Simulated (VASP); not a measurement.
A run of VASP 6.6.1 is set up as follows.

INCAR

```
PREC = Accurate
ENCUT = 520
EDIFF = 1E-7
ISMEAR = 0
SIGMA = 0.1
LREAL = False
LASPH = True
NELM = 80
ALGO = Normal
ISIF = 2
LWAVE = False
LCHARG = False
GGA = PE
NBANDS = 28
```

Contents of KPOINTS:

```
Automatic mesh
0
Gamma
  6 6 2
```

POSCAR

```
PbSe
1.0
    2.1474180095     -3.6718020920      0.0000000000
    2.1474180095      3.6718020920      0.0000000000
    0.0000000000      0.0000000000      8.1376426679
Pb Se
2 2
Direct
    0.8356840147      0.1643159853      0.7214621458
    0.1643159853      0.8356840147      0.2214621458
    0.4985411555      0.5014588445      0.0283874379
    0.5014588445      0.4985411555      0.5283874379
```

Potentials or basis: VASP PAW PBE potentials, release 64 (Pb_d, Se).

Run with:

```sh
$ cat potpaw_PBE.64/Pb_d/POTCAR potpaw_PBE.64/Se/POTCAR > POTCAR
$ mpirun -np 1 vasp_std > vasp.out
```

(1) Predict the largest force.

(2) Predict the band gap on the k mesh.

(3) What does it give for the pressure?

Results:

(1) 0.069 eV/Å.

(2) 0.93 eV (least direct gap 0.96 eV).

(3) 0.0 GPa.

Caveat: spin-orbit coupling is left out, which moves the levels of the heavy elements.

Cost: the PBE single point behind this (4 atoms in its input) took 46 s of wall time on one MPI rank of Intel Xeon 6975P-C (Granite Rapids). The host was shared with other jobs, which can slow a run.
